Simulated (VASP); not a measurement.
# CsTi: single point with PBEsol

CsTi:

```xyz
2
Lattice="0.0000 3.1544 3.1544 3.1544 0.0000 3.1544 3.1544 3.1544 0.0000" Properties=species:S:1:pos:R:3 pbc="T T T"
Cs    3.1816    3.1570    3.1660
Ti   -0.0409   -0.0008    0.0076
```

```json
{"Program": "VASP 6.6.1", "Task": "single point", "Functional": "PBEsol", "Potentials or basis": "VASP PAW PBE potentials, release 64 (Cs_sv, Ti_sv)", "Cutoff": "500 eV", "k mesh": "5 × 5 × 5", "Occupations": "fermi-dirac, width 0.1 eV", "Spin": "no spin polarisation", "Dipole correction": "no", "Further INCAR settings": "ALGO = Normal; EDIFF = 1e-06; NBANDS = 18"}
```

```json
{"Pressure": "1.0 GPa", "Largest force": "0.038 eV/Å", "Band gap on the k mesh": "zero (an odd number of electrons rules out a gap without spin polarisation)"}
```

Forces in eV/Å, atoms in the order of the input:
```
Cs   0.038  0.002  0.002
Ti  -0.038 -0.002 -0.002
```

Levels at points of the mesh, in eV from the Fermi level:
```tsv
k point	band 6	band 7	band 8	band 9	band 10	band 11	band 12	band 13	band 14	band 15
(0.00, 0.00, 0.00)	-9.08	-9.08	-9.08	-2.77	-0.58	-0.58	-0.58	-0.51	-0.50	5.23
```

Wall time 58 s on 1 thread of Intel Xeon 8481C, on a shared host, peak memory 0.24 GiB.

Caveat: the PAW data sets were made with another functional, which shifts forces and pressure a little; spin-orbit coupling is left out, which moves the levels of the heavy elements.
